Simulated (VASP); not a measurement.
Here is a VASP 6.6.1 calculation.

Contents of INCAR:

```
ALGO     = Normal         # electronic algorithm
EDIFF    = 1E-6           # SCF threshold, eV
ENCUT    = 400            # plane-wave cutoff, eV
GGA      = PE             # functional
GGA_COMPAT= F            
ISIF     = 2              # what is computed and relaxed
ISMEAR   = 1              # smearing method
LASPH    = T              # aspherical terms in the spheres
LCHARG   = F              # write CHGCAR
LREAL    = F              # projectors in reciprocal space
LWAVE    = F              # write WAVECAR
NBANDS   = 34             # bands
NELM     = 120            # most SCF steps
PREC     = Accurate       # precision mode
SIGMA    = 0.1            # smearing width, eV
```

File KPOINTS:

```
k-points
0
Gamma
  12 4 5
```

The input POSCAR:

```
Al
1.0
    2.8572956448      0.0000000000      0.0000000000
    0.0000000000      8.5718868338      0.0000000000
    0.0000000000      0.0000000000     11.2580232333
Al
14
Direct
    0.0000000000      0.0000000000      0.0000000000
    0.5000000000      0.2777780000      0.1004464286
    0.0000000000      0.5555560000      0.1602678571
    0.5000000000      0.8333330000      0.2200892857
    0.0000000000      0.1111110000      0.2799107143
    0.5000000000      0.3888890000      0.3397321429
    0.0000000000      0.6666670000      0.3995535714
    0.5000000000      0.9444440000      0.4593750000
    0.0000000000      0.2222220000      0.5598214286
    0.0000000000      0.6666670000      0.6602678571
    0.5000000000      0.3888890000      0.7200892857
    0.0000000000      0.1111110000      0.7799107143
    0.5000000000      0.8333330000      0.8397321429
    0.0000000000      0.5555560000      0.8995535714
```

Potentials or basis: VASP PAW PBE potentials, release 64 (Al).

The run is started by

```console
$ cat potpaw_PBE.64/Al/POTCAR > POTCAR
$ mpirun -np 1 vasp_std > vasp.out
```

Task: Estimate the largest force.

Result: 1.280 eV/Å.

Task: Estimate the pressure.

Result: -3.4 GPa.

Task: Estimate the band gap on the k mesh.

Result: Zero (bands 21 and 22 overlap by 1.84 eV).

Forces on the atoms (eV/Å):
```
Al   0.000  0.224  1.260
Al   0.000 -0.142 -0.465
Al   0.000  0.124 -0.552
Al   0.000  0.084 -0.525
Al   0.000  0.000  0.000
Al   0.000 -0.084  0.525
Al   0.000 -0.124  0.552
Al   0.000  0.142  0.465
Al   0.000 -0.224 -1.260
Al   0.000  0.175 -0.554
Al   0.000  0.300  0.368
Al   0.000  0.000  0.000
Al   0.000 -0.300 -0.368
Al   0.000 -0.175  0.554
```

Run time: the PBE single point behind this (14 atoms in its input) took 4.8 min on one MPI rank of virtual AMD Turin. The host was shared with other jobs, which can slow a run.
